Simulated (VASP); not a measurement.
Write the native input for VASP 6.6.1 that does the following.

| Quantity | Value |
| --- | --- |
| Task | single point |
| Functional | PBE |
| Potentials or basis | VASP PAW PBE potentials, release 64 (Sb, Se) |
| Cutoff | 500 eV |
| k mesh | 2 × 2 × 2 |
| Occupations | gaussian, width 0.15 eV |
| Spin | no spin polarisation |
| Dipole correction | no |
| Further INCAR settings | ALGO = Normal; EDIFF = 1e-06; NBANDS = 29 |

The structure of Sb2Se5 lies in POSCAR:

```
Sb2Se5
1.0
    0.0000000000      5.7963126387      5.7963126387
    5.7963126387      0.0000000000      5.7963126387
    5.7963126387      5.7963126387      0.0000000000
Sb Se
2 5
Direct
    0.5000000000      0.5000000000      0.5000000000
    0.7500000000      0.7500000000      0.7500000000
    0.2500000000      0.2500000000      0.2500000000
    0.3723198626      0.3723198626      0.3723198626
    0.3723198626      0.3723198626      0.8830404121
    0.3723198626      0.8830404121      0.3723198626
    0.8830404121      0.3723198626      0.3723198626
```

The cell was generated, and may not be a known phase.

One way to write it, as run:

INCAR

```
PREC = Accurate
ENCUT = 500
EDIFF = 1E-6
ISMEAR = 0
SIGMA = 0.15
LREAL = F
LASPH = T
NELM = 120
ALGO = Normal
ISIF = 2
LWAVE = F
LCHARG = F
GGA = PE
NBANDS = 29
GGA_COMPAT = F
```

KPOINTS

```
regular mesh
0
Gamma
  2 2 2
```

Potentials or basis: VASP PAW PBE potentials, release 64 (Sb, Se).

Command:

```sh
$ cat potpaw_PBE.64/Sb/POTCAR potpaw_PBE.64/Se/POTCAR > POTCAR
$ mpirun -np 1 vasp_std > vasp.out
```

Results of the run:

```
Pressure               : 0.6 GPa
Largest force          : 0.011 eV/Å
Band gap on the k mesh : zero (bands 20 and 21 overlap by 0.35 eV)
```

Caveat: the k points lie up to 0.47 Å⁻¹ apart; semilocal functionals underestimate gaps, and a narrow one can read as zero; spin-orbit coupling is left out, which moves the levels of the heavy elements.

Wall time 64 s on 1 thread of Intel Xeon 8481C, with other jobs on the host, peak memory 0.49 GiB.
